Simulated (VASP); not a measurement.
A run of VASP 6.6.1 is set up as follows.

The input INCAR:

```
SYSTEM = CoSbH4
PREC     = Accurate       ! precision mode
ENCUT    = 600            ! plane-wave cutoff, eV
EDIFF    = 1E-6           ! SCF threshold, eV
ISMEAR   = 0              ! smearing method
SIGMA    = 0.1            ! smearing width, eV
LREAL    = .False.        ! projectors in reciprocal space
LASPH    = .True.         ! aspherical terms in the spheres
NELM     = 80             ! most SCF steps
ALGO     = Normal         ! electronic algorithm
ISIF     = 3              ! what is computed and relaxed
LWAVE    = .False.        ! write WAVECAR
LCHARG   = .False.        ! write CHGCAR
GGA      = PE             ! functional
IBRION   = 2              ! ionic algorithm
NSW      = 100            ! ionic steps
EDIFFG   = -0.01          ! ionic threshold
```

Contents of KPOINTS:

```
Automatic mesh
0
Gamma
  10 10 4
  0 0 0
```

File POSCAR:

```
CoSbH4
1.0
    2.4906081821     -2.4836171041      0.0000000000
    2.4906081821      2.4836171041      0.0000000000
    0.0000000000      0.0000000000      8.8491943565
Co Sb H
1 1 4
Direct
    0.0000000000      0.0000000000      0.0000000000
    0.5000000000      0.5000000000      0.0000000000
    0.3248533725      0.8248537760      0.5000000000
    0.6751466275      0.1751462240      0.5000000000
    0.1751462240      0.6751466275      0.5000000000
    0.8248537760      0.3248533725      0.5000000000
```

Potentials or basis: VASP PAW PBE potentials, release 64 (Co, Sb, H).

The run is started by

```bash
$ cat potpaw_PBE.64/Co/POTCAR potpaw_PBE.64/Sb/POTCAR potpaw_PBE.64/H/POTCAR > POTCAR
$ mpirun -np 1 vasp_std > vasp.out
```

(1) What does it give for the band gap on the k mesh?

(2) What does it give for the relaxed volume?

Answers

(1) zero (bands 9 and 10 overlap by 0.39 eV).

(2) 18.20 Å³/atom.

Caveat: spin-orbit coupling is left out, which moves the levels of the heavy elements; the run has no spin polarisation.

Timing: the PBE cell relaxation behind this (6 atoms in its input) took 3.1 min on one MPI rank of Intel Xeon Platinum 8488C (Sapphire Rapids). The host was shared, so the time is rough.
